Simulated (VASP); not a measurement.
# AlN in VASP: notebook

The runs below take AlN through single point, with LDA.

Everything below comes from runs of VASP 6.6.1. Logs are shortened: lines on timing, memory, paths and dates and some standing lists are left out, and cuts for length are marked.

## 1. The cell of the first run

The cell holds a slab with vacuum, 2 atoms: a = 3.195 Å, b = 3.195 Å, c = 28.000 Å, α = 90.00°, β = 90.00°, γ = 120.00°.

## 2. Single point, LDA

INCAR

```
ALGO = Normal ; DIPOL = 0.5 0.5 0.500
EDIFF = 1E-6 ; ENCUT = 520
GGA_COMPAT = False ; IDIPOL = 3
ISIF = 2 ; ISMEAR = 0
LASPH = True ; LCHARG = True
LDIPOL = True ; LELF = True
LREAL = False ; LVACPOTAV = True
LVHAR = True ; LWAVE = False
NBANDS = 11 ; NELM = 120
NELMDL = -8 ; PREC = Accurate
SIGMA = 0.02
```

KPOINTS

```
k-points
0
Gamma
  9 9 1
```

POSCAR

```
AlN
1.0
    3.1950000000      0.0000000000      0.0000000000
   -1.5975000000      2.7669511651      0.0000000000
    0.0000000000      0.0000000000     28.0000000000
Al N
1 1
Direct
    0.3333333333      0.6666666667      0.5051071429
    0.6666666667      0.3333333333      0.4948928571
```

Potentials or basis: VASP PAW LDA potentials, release 64 (Al, N).

Started as:

```bash
$ cat potpaw_LDA.64/Al/POTCAR potpaw_LDA.64/N/POTCAR > POTCAR
$ mpirun -np 1 vasp_std > vasp.out
```

OUTCAR:

```text
EDIFF = 1E-6
   ENCUT = 520
   ISIF = 2
   ISMEAR = 0
   LASPH = True
   LREAL = False
   NELM = 120
   NELMDL = -8
   PREC = Accurate

 ion  position               nearest neighbor table
   1  0.333  0.667  0.505-   2 1.87   2 1.87   2 1.87
   2  0.667  0.333  0.495-   1 1.87   1 1.87   1 1.87

  LATTYP: Found a hexagonal cell.
 ALAT       =     3.1950000000
 C/A-ratio  =     8.7636932707

  Lattice vectors:

 A1 = (   3.1950000000,   0.0000000000,   0.0000000000)
 A2 = (  -1.5975000000,   2.7669511651,   0.0000000000)
 A3 = (   0.0000000000,   0.0000000000,  28.0000000000)

Analysis of symmetry for initial positions (statically):
=====================================================================
 Subroutine PRICEL returns:
 Original cell was already a primitive cell.

 Routine SETGRP: Setting up the symmetry group for a
 hexagonal supercell.

 Subroutine GETGRP returns: Found  6 space group operations
 (whereof  6 operations were pure point group operations)
 out of a pool of 24 trial point group operations.

The static configuration has the point symmetry C_3v.

Analysis of symmetry for dynamics (positions and initial velocities):
=====================================================================
 Subroutine PRICEL returns:
 Original cell was already a primitive cell.

 Routine SETGRP: Setting up the symmetry group for a
 hexagonal supercell.

 Subroutine GETGRP returns: Found  6 space group operations
 (whereof  6 operations were pure point group operations)
 out of a pool of 24 trial point group operations.

The dynamic configuration has the point symmetry C_3v.

 Subroutine INISYM returns: Found  6 space group operations
 (whereof  6 operations are pure point group operations),
 and found     1 'primitive' translations

----------------------------------------------------------------------------------------

                                     Primitive cell

  volume of cell :     247.5315

  direct lattice vectors                    reciprocal lattice vectors
     3.195000000  0.000000000  0.000000000     0.312989045  0.180704310  0.000000000
    -1.597500000  2.766951165  0.000000000     0.000000000  0.361408619  0.000000000
     0.000000000  0.000000000 28.000000000     0.000000000  0.000000000  0.035714286

  length of vectors
     3.195000000  3.195000000 28.000000000     0.361408619  0.361408619  0.035714286

  position of ions in fractional coordinates (direct lattice)
     0.333333333  0.666666667  0.505107143
     0.666666667  0.333333333  0.494892857
[... 76 lines left out ...]
   NUPDOWN=      -1.0000    fix difference up-down
   EMIN   =  10.00;   EMAX   =-10.00  energy-range for DOS
   EFERMI =   0.00;   METHOD = LEGACY
   ISMEAR =     0;   SIGMA  =   0.02  broadening in eV -4-tet -1-fermi 0-gaus
   EFERMI_NEDOS =   21; number of points for ismear=-14 and -15
   IALGO  =     38    algorithm
   IMIX   =      4    mixing-type and parameters
     AMIX     =   0.40;   BMIX     =  1.00
     AMIX_MAG =   1.60;   BMIX_MAG =  1.00
  volume/ion in A,a.u.               =     123.77       835.21
  Fermi-wavevector in a.u.,A,eV,Ry     =   0.521468  0.985432  3.699823  0.271929
  Thomas-Fermi vector in A             =   1.539813
   LORBIT       =      0    0 simple, 1 ext, 2 COOP (PROOUT), +10 PAW based schemes
   GGA     = CA    functional components
   LHFCALC =     F    Hartree Fock is set to
   AEXX    =    0.0000 exact exchange contribution
   IVDW    =     0    specifies the selected vdW correction
   LEPSILON=     F    determine dielectric tensor
   LRPA    =     F    only Hartree local field effects (RPA)
 non-spin polarized calculation
 Gauss-broadening in eV      SIGMA  =   0.02
  energy-cutoff  :      520.00
  volume of cell :      247.53
 maximum number of plane-waves:      6714
 NGX is ok and might be reduce to    24
   NGX = 11   NGY = 11   NGZ =105

 number of electron       8.0000002 magnetization

 dipolmoment           0.000000      0.000000     -0.094376 electrons x Angstroem

 Free energy of the ion-electron system (eV)
  ---------------------------------------------------
  ext. energy  EPLUGINS =         0.00000000
  ---------------------------------------------------
  free energy    TOTEN  =       -14.73213662 eV

  energy without entropy =      -14.73213662  energy(sigma->0) =      -14.73213662

 E-fermi :  -4.6182     XC(G=0):  -1.5564

 val. band max:       -4.7392325626   @ k =   0.3333   0.3333   0.0000
 cond. band min:      -2.5004885046   @ k =   0.0000   0.0000   0.0000
 fundamental gap:      2.2387440580
 Fermi energy:        -4.6182048255

 k-point     1 :       0.0000    0.0000    0.0000
  band No.  band energies     occupation
      1     -17.9826      2.00000
      2      -7.0369      2.00000
      3      -5.3411      2.00000
      4      -5.3411      2.00000
      5      -2.5005      0.00000
      6      -0.0455      0.00000
      7       0.4016      0.00000
      8       1.1042      0.00000
      9       1.6617      0.00000
     10       2.2404      0.00000
     11       2.3067      0.00000
[... 141 lines left out ...]
 k-point    12 :       0.3333    0.3333    0.0000
  band No.  band energies     occupation
      1     -16.5016      2.00000
      2      -8.5271      2.00000
      3      -8.1545      2.00000
      4      -4.7392      2.00000
      5       0.0509      0.00000
      6       2.0430      0.00000
      7       3.8097      0.00000
      8       4.4862      0.00000
      9       5.2138      0.00000
     10       6.3823      0.00000
     11       6.3994      0.00000

------------------------ aborting loop because EDIFF is reached ----------------------------------------

  FORCE on cell =-STRESS in cart. coord.  units (eV):
  Direction    XX          YY          ZZ          XY          YZ          ZX
  --------------------------------------------------------------------------------------
  -------------------------------------------------------------------------------------
  Total       -3.5208931     -3.5208931     -0.5594344     -0.0000000      0.0000000     -0.0000000
  in kB      -22.7894073    -22.7894073     -3.6210071     -0.0000000      0.0000000     -0.0000000
  external PRESSURE =     -16.3999406 kB  Pullay stress =       0.0000000 kB

 VOLUME and BASIS-vectors are now :
 -----------------------------------------------------------------------------
  energy-cutoff  :      520.00
  volume of cell :      247.53
      direct lattice vectors                 reciprocal lattice vectors
     3.195000000  0.000000000  0.000000000     0.312989045  0.180704310  0.000000000
    -1.597500000  2.766951165  0.000000000     0.000000000  0.361408619  0.000000000
     0.000000000  0.000000000 28.000000000     0.000000000  0.000000000  0.035714286

 POSITION                                       TOTAL-FORCE (eV/Angst)
 -----------------------------------------------------------------------------------
     -0.00000      1.84463     14.14300         0.000000      0.000000     -1.921113
      1.59750      0.92232     13.85700        -0.000000     -0.000000      1.921113
 -----------------------------------------------------------------------------------
    total drift:                               -0.000000      0.000000      0.000246

  FREE ENERGIE OF THE ION-ELECTRON SYSTEM (eV)
  ---------------------------------------------------
  free  energy   TOTEN  =       -14.7321366231 eV

  energy  without entropy=      -14.7321366231  energy(sigma->0) =      -14.73213662

 vacuum level on the upper side and lower side of the slab         0.033         1.965
```

OSZICAR:

```text
N       E                     dE             d eps       ncg     rms          rms(c)
DAV:   1     0.609088951654E+02    0.60909E+02   -0.24811E+03   264   0.468E+02
DAV:   2    -0.720635586314E+01   -0.68115E+02   -0.61051E+02   398   0.933E+01
DAV:   3    -0.182765296943E+02   -0.11070E+02   -0.11049E+02   354   0.552E+01
[... 18 lines left out ...]
DAV:  22    -0.147321257246E+02   -0.31576E-04   -0.19802E-06   307   0.355E-03    0.541E-04
DAV:  23    -0.147321317032E+02   -0.59786E-05   -0.63760E-08   333   0.104E-03    0.275E-04
DAV:  24    -0.147321352678E+02   -0.35646E-05   -0.54030E-08   313   0.723E-04    0.149E-04
DAV:  25    -0.147321364250E+02   -0.11572E-05   -0.14923E-08   322   0.404E-04    0.801E-05
DAV:  26    -0.147321366231E+02   -0.19805E-06   -0.16680E-09   333   0.152E-04
   1 F= -.14732137E+02 E0= -.14732137E+02  d E =-.347894E-19
```

stdout:

```text
POSCAR found type information on POSCAR AlN
 POSCAR found :  2 types and       2 ions
 scaLAPACK will be used
 LDA part: xc-table for (Slater(with rela. corr.)+CA(PZ))
 , standard interpolation
 POSCAR, INCAR and KPOINTS ok, starting setup
 FFT: planning ... GRIDC
 FFT: planning ... GRID_SOFT
 FFT: planning ... GRID
 WAVECAR not read
 entering main loop
 -----------------------------------------------------------------------------
|                                                                             |
|           W    W    AA    RRRRR   N    N  II  N    N   GGGG   !!!           |
|           W    W   A  A   R    R  NN   N  II  NN   N  G    G  !!!           |
|           W    W  A    A  R    R  N N  N  II  N N  N  G       !!!           |
|           W WW W  AAAAAA  RRRRR   N  N N  II  N  N N  G  GGG   !            |
|           WW  WW  A    A  R   R   N   NN  II  N   NN  G    G                |
|           W    W  A    A  R    R  N    N  II  N    N   GGGG   !!!           |
|                                                                             |
|     Did not find any points to average over, which means that no vacuum     |
|     field-free region was found. Please increase the size of  your cell     |
|     in the dimension of the dipole correction to obtain accurate            |
|     workfunction values.                                                    |
|                                                                             |
 -----------------------------------------------------------------------------
```

Run time: 45 s. Hardware: 1 thread of Intel Xeon Platinum 8259CL at 2.50GHz (Skylake/Cascade Lake), shared host; peak memory 0.26 GiB.

What came out:

- Free energy: -14.7321 eV
- Largest force: 1.921 eV/Å
- Band gap on the k mesh: 2.24 eV (least direct gap 2.84 eV)

Forces in eV/Å, atoms in the order of the input:
```
Al   0.000  0.000 -1.921
N    0.000  0.000  1.921
```

## 3. Single point, LDA

This run uses another cell than the first one.

INCAR

```
SYSTEM = AlN
PREC     = Accurate       ! precision mode
ENCUT    = 520            ! plane-wave cutoff, eV
EDIFF    = 1E-6           ! SCF threshold, eV
ISMEAR   = 0              ! smearing method
SIGMA    = 0.02           ! smearing width, eV
LREAL    = .FALSE.        ! projectors in reciprocal space
LASPH    = .TRUE.         ! aspherical terms in the spheres
NELM     = 120            ! most SCF steps
ALGO     = Normal         ! electronic algorithm
ISIF     = 2              ! what is computed and relaxed
LWAVE    = .FALSE.        ! write WAVECAR
LCHARG   = .TRUE.         ! write CHGCAR
LDIPOL   = .TRUE.       
IDIPOL   = 3            
DIPOL    = 0.5 0.5 0.500
GGA      = CA             ! functional
LELF     = .TRUE.         ! ELF
LVHAR    = .TRUE.       
LVACPOTAV= .TRUE.       
NBANDS   = 11             ! bands
GGA_COMPAT= .FALSE.      
NELMDL   = -8
```

KPOINTS

```
regular mesh
0
G
  9 9 1
  0 0 0
```

POSCAR

```
AlN
1.0
    3.0460000000      0.0000000000      0.0000000000
   -1.5230000000      2.6379133799      0.0000000000
    0.0000000000      0.0000000000     28.0000000000
Al N
1 1
Direct
    0.3333333333      0.6666666667      0.5101964286
    0.6666666667      0.3333333333      0.4898035714
```

Potentials or basis: VASP PAW LDA potentials, release 64 (Al, N).

Started as:

```bash
$ cat potpaw_LDA.64/Al/POTCAR potpaw_LDA.64/N/POTCAR > POTCAR
$ mpirun -np 1 vasp_std > vasp.out
```

It took 70 s on 1 thread of Intel Xeon 8481C, shared host; peak memory 0.26 GiB.

The run converged. Its results:

* Free energy: -14.1123 eV
* Largest force: 3.537 eV/Å
* Band gap on the k mesh: 1.39 eV

Forces in eV/Å, atoms in the order of the input:
```
Al   0.000  0.000 -3.537
N    0.000  0.000  3.537
```

Levels at points of the mesh, in eV from the valence-band top:
```csv
k point,band 1,band 2,band 3,band 4,band 5,band 6,band 7,band 8,band 9
"(0.00, 0.00, 0.00)",-13.53,-3.14,0.00,0.00,1.39,4.03,4.54,5.46,6.61
```

## 4. Single point, LDA

This run uses another cell than the first one.

INCAR

```
  PREC = Accurate
  ENCUT = 520
  EDIFF = 1E-6
  ISMEAR = 0
  SIGMA = 0.02
  LREAL = F
  LASPH = T
  NELM = 120
  ALGO = Normal
  ISIF = 2
  LWAVE = F
  LCHARG = F
  LDIPOL = T
  IDIPOL = 3
  DIPOL = 0.5 0.5 0.500
  GGA = CA
  NBANDS = 11
  GGA_COMPAT = F
  NELMDL = -8
```

KPOINTS

```
regular mesh
0
Gamma
  9 9 1
```

POSCAR

```
AlN
1.0
    2.9470000000      0.0000000000      0.0000000000
   -1.4735000000      2.5521768649      0.0000000000
    0.0000000000      0.0000000000     28.0000000000
Al N
1 1
Direct
    0.3333333333      0.6666666667      0.5127500000
    0.6666666667      0.3333333333      0.4872500000
```

Started as:

```bash
$ cat potpaw_LDA.64/Al/POTCAR potpaw_LDA.64/N/POTCAR > POTCAR
$ mpirun -np 1 vasp_std > vasp.out
```

Wall time 41 s (1 thread of Intel Xeon 8481C, shared host); peak memory 0.26 GiB.

The run converged. Its results:

| Item | Value |
| --- | --- |
| Free energy | -13.4904 eV |
| Largest force | 4.244 eV/Å |
| Band gap on the k mesh | 0.33 eV |

Forces in eV/Å, atoms in the order of the input:
```
Al   0.000  0.000 -4.244
N    0.000  0.000  4.244
```

Levels at points of the mesh, in eV from the valence-band top:
| k point | band 1 | band 2 | band 3 | band 4 | band 5 | band 6 | band 7 | band 8 |
| --- | --- | --- | --- | --- | --- | --- | --- | --- |
| (0.00, 0.00, 0.00) | -14.23 | -4.26 | 0.00 | 0.00 | 0.33 | 3.17 | 3.70 | 4.67 |

Caveat: semilocal functionals underestimate gaps, and a narrow one can read as zero.

## 5. Single point, LDA

This run uses another cell than the first one.

INCAR

```
SYSTEM = AlN
PREC = Accurate ; ENCUT = 520
EDIFF = 1E-6 ; ISMEAR = 0
SIGMA = 0.02 ; LREAL = .False.
LASPH = .True. ; NELM = 120
ALGO = Normal ; ISIF = 2
LWAVE = .False. ; LCHARG = .True.
LDIPOL = .True. ; IDIPOL = 3
DIPOL = 0.5 0.5 0.500 ; GGA = CA
LELF = .True. ; LVHAR = .True.
LVACPOTAV = .True. ; NBANDS = 11
GGA_COMPAT = .False. ; NELMDL = -8
```

KPOINTS

```
Automatic mesh
0
Gamma
  9 9 1
  0 0 0
```

POSCAR

```
AlN
1.0
    2.8970000000      0.0000000000      0.0000000000
   -1.4485000000      2.5088755947      0.0000000000
    0.0000000000      0.0000000000     28.0000000000
Al N
1 1
Direct
    0.3333333333      0.6666666667      0.5051071429
    0.6666666667      0.3333333333      0.4948928571
```

Started as:

```bash
$ cat potpaw_LDA.64/Al/POTCAR potpaw_LDA.64/N/POTCAR > POTCAR
$ mpirun -np 1 vasp_std > vasp.out
```

Wall time 62 s (1 thread of AMD EPYC (Zen 3), shared host); peak memory 0.23 GiB.

Results (log left out):

```yaml
Free_energy: -14.4040 eV
Largest_force: 1.067 eV/Å
Band_gap_on_the_k_mesh: 2.45 eV (least direct gap 2.64 eV)
```

Forces in eV/Å, atoms in the order of the input:
```
Al   0.000  0.000 -1.067
N    0.000  0.000  1.067
```

Levels at points of the mesh, in eV from the valence-band top:
| k point | band 2 | band 3 | band 4 | band 5 | band 6 | band 7 |
| --- | --- | --- | --- | --- | --- | --- |
| (0.00, 0.00, 0.00) | -2.93 | -0.20 | -0.20 | 2.45 | 4.65 | 5.14 |

## 6. Single point, LDA

This run uses another cell than the first one.

INCAR

```
SYSTEM = AlN
  PREC = Accurate
  ENCUT = 520
  EDIFF = 1E-6
  ISMEAR = 0
  SIGMA = 0.02
  LREAL = .FALSE.
  LASPH = .TRUE.
  NELM = 120
  ALGO = Normal
  ISIF = 2
  LWAVE = .FALSE.
  LCHARG = .FALSE.
  LDIPOL = .TRUE.
  IDIPOL = 3
  DIPOL = 0.5 0.5 0.500
  GGA = CA
  NBANDS = 11
  GGA_COMPAT = .FALSE.
  NELMDL = -8
```

KPOINTS

```
regular mesh
0
G
  9 9 1
  0 0 0
```

POSCAR

```
AlN
1.0
    2.9970000000      0.0000000000      0.0000000000
   -1.4985000000      2.5954781351      0.0000000000
    0.0000000000      0.0000000000     28.0000000000
Al N
1 1
Direct
    0.3333333333      0.6666666667      0.5153035714
    0.6666666667      0.3333333333      0.4846964286
```

Potentials or basis: VASP PAW LDA potentials, release 64 (Al, N).

Started as:

```bash
$ cat potpaw_LDA.64/Al/POTCAR potpaw_LDA.64/N/POTCAR > POTCAR
$ mpirun -np 1 vasp_std > vasp.out
```

Wall time 38 s (1 thread of Intel Xeon 8481C, shared host); peak memory 0.26 GiB.

Results (log left out):

* Free energy: -12.8237 eV
* Largest force: 5.419 eV/Å
* Band gap on the k mesh: zero (filled and empty bands touch)

Forces in eV/Å, atoms in the order of the input:
```
Al   0.000  0.000 -5.419
N    0.000  0.000  5.419
```

Levels at points of the mesh, in eV from the Fermi level:
```csv
k point,band 1,band 2,band 3,band 4,band 5,band 6,band 7,band 8
"(0.00, 0.00, 0.00)",-14.13,-4.77,-0.20,0.00,0.00,2.79,3.43,4.36
```

## 7. The runs side by side

| cell | gap on the mesh (eV) | largest force (eV/Å) |
| --- | --- | --- |
| a = 3.195, b = 3.195, c = 28.000 Å, angles 90.0, 90.0, 120.0°, 2 atoms, atomic positions A | 2.24 | 1.92 |
| a = 3.046, b = 3.046, c = 28.000 Å, angles 90.0, 90.0, 120.0°, 2 atoms, atomic positions B | 1.39 | 3.54 |
| a = 2.947, b = 2.947, c = 28.000 Å, angles 90.0, 90.0, 120.0°, 2 atoms, atomic positions C | 0.33 | 4.24 |
| a = 2.897, b = 2.897, c = 28.000 Å, angles 90.0, 90.0, 120.0°, 2 atoms, atomic positions A | 2.45 | 1.07 |
| a = 2.997, b = 2.997, c = 28.000 Å, angles 90.0, 90.0, 120.0°, 2 atoms, atomic positions D | none | 5.42 |

Alike in all rows: task single point; level LDA; potentials or basis VASP PAW LDA potentials, release 64 (Al, N); no spin polarisation; k mesh 9 × 9 × 1; cutoff (eV) 520; smearing gaussian 0.02 eV.

Caveats: semilocal functionals underestimate gaps, and a narrow one can read as zero (at least some runs).

Total energies depend on the potentials used, so only differences within one code and one set of settings carry meaning.
